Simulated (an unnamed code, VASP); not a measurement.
# Two plane-wave programs on Pd

```
Pd
1.0
     2.79032    0.00000    0.00000
     0.00000    3.94610    0.00000
     0.00000    0.00000   21.58060
Pd
5
Direct
  0.00000 0.00000 0.37508
  0.50000 0.50000 0.43354
  0.00000 0.00000 0.50000
  0.50000 0.50000 0.56646
  0.00000 0.00000 0.62492
```

Alike in both runs: functional PBE; k mesh 12 × 8 × 1; occupations fermi-dirac, width 0.1 eV; no spin polarisation.

The unnamed code relaxed the structure, and its values are those at the end. VASP's run is a single point on that final structure, the one shown.

|  | VASP | unnamed code |
| --- | --- | --- |
| version | VASP 6.6.1 | unnamed code |
| potentials or method | VASP PAW PBE potentials, release 64 (Pd) | PAW with the unnamed code's default frozen-core files, scalar-relativistic |
| plane-wave cutoff (eV) | 520 | 420 |
| valence electrons in the cell | 50 | 90 |

|  | VASP | unnamed code | unnamed code less VASP |
| --- | --- | --- | --- |
| rms of the force components (eV/Å) | 0.009 | 0.002 | -0.0065 |

VASP's potentials hold 50 valence electrons a cell and the unnamed code's 90, so a difference there can come from the potentials and not from the codes. The unnamed code's warnings: stress scf threshold loose, xc potential rough in thin density.

How long it took:

|  | unnamed code | VASP |
| --- | --- | --- |
| wall time | 116 s | not given |
| run on | 2 threads | 1 core |
| processor | Arm Neoverse V1 | Intel Xeon 6975P-C (Granite Rapids) |
| launch command | `dft run input.yaml --threads 2 --pin off --max-ram 5120MiB --backend cpu --events-out ev --progress --plain --runs-dir out` | `mpirun -np 1 vasp_std > vasp.out` |

Each run was timed once on a shared host, so it is rough. The unnamed code's time covers its whole relaxation, of 4 steps. The unnamed code was a development build.
